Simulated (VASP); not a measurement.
Write the native input for VASP 6.6.1 that does the following.

| Property | Result |
| --- | --- |
| Task | single point |
| Functional | PBEsol |
| Potentials or basis | VASP PAW PBE potentials, release 64 (O, Sn_d) |
| Cutoff | 520 eV |
| k mesh | 8 × 4 × 1 |
| Occupations | gaussian, width 0.05 eV |
| Spin | no spin polarisation |
| Dipole correction | yes |
| Further INCAR settings | LREAL = Auto; ALGO = Normal; EDIFF = 1e-06; NBANDS = 122 |

The structure of SnO2 lies in POSCAR:

```
SnO2
1.0
    3.2120684193      0.0000000000      0.0000000000
    0.0000000000      6.7443405708      0.0000000000
    0.0000000000      0.0000000000     27.7295853126
O Sn
16 8
Direct
    0.0000000000      0.0000000000      0.2704692449
    0.5000000000      0.3062765048      0.3175863299
    0.5000000000      0.6937234952      0.3175863299
    0.0000000000      0.0000000000      0.3647034149
    0.0000000000      0.5000000000      0.3920783583
    0.5000000000      0.8062765048      0.4391954433
    0.5000000000      0.1937234952      0.4391954433
    0.0000000000      0.5000000000      0.4863125283
    0.0000000000      0.0000000000      0.5136874717
    0.5000000000      0.3062765048      0.5608045567
    0.5000000000      0.6937234952      0.5608045567
    0.0000000000      0.0000000000      0.6079216417
    0.0000000000      0.5000000000      0.6352965851
    0.5000000000      0.8062765048      0.6824136701
    0.5000000000      0.1937234952      0.6824136701
    0.0000000000      0.5000000000      0.7295307551
    0.0000000000      0.5000000000      0.3175863299
    0.5000000000      0.0000000000      0.3175863299
    0.0000000000      0.0000000000      0.4391954433
    0.5000000000      0.5000000000      0.4391954433
    0.0000000000      0.5000000000      0.5608045567
    0.5000000000      0.0000000000      0.5608045567
    0.0000000000      0.0000000000      0.6824136701
    0.5000000000      0.5000000000      0.6824136701
```

One way to write it, as run:

INCAR

```
PREC = Accurate ; ENCUT = 520
EDIFF = 1E-6 ; ISMEAR = 0
SIGMA = 0.05 ; LREAL = Auto
LASPH = True ; NELM = 80
ALGO = Normal ; ISIF = 2
LWAVE = False ; LCHARG = False
LDIPOL = True ; IDIPOL = 3
DIPOL = 0.5 0.5 0.500 ; GGA = PS
NBANDS = 122 ; KPAR = 4
```

KPOINTS

```
Automatic mesh
0
Gamma
  8 4 1
```

Potentials or basis: VASP PAW PBE potentials, release 64 (O, Sn_d).

Run with:

```console
$ cat potpaw_PBE.64/O/POTCAR potpaw_PBE.64/Sn_d/POTCAR > POTCAR
$ mpirun -np 4 vasp_std > vasp.out
```

Results of the run:

| Property | Result |
| --- | --- |
| Largest force | 2.447 eV/Å |
| Band gap on the k mesh | 0.33 eV (least direct gap 0.40 eV) |

Caveat: semilocal functionals underestimate gaps, and a narrow one can read as zero; the PAW data sets were made with another functional, which shifts forces and pressure a little; spin-orbit coupling is left out, which moves the levels of the heavy elements.

It took 7.3 min on 4 MPI ranks on Intel(R) Xeon(R) Platinum 8488C (Sapphire Rapids) (shared host), peak memory 0.97 GiB a rank.
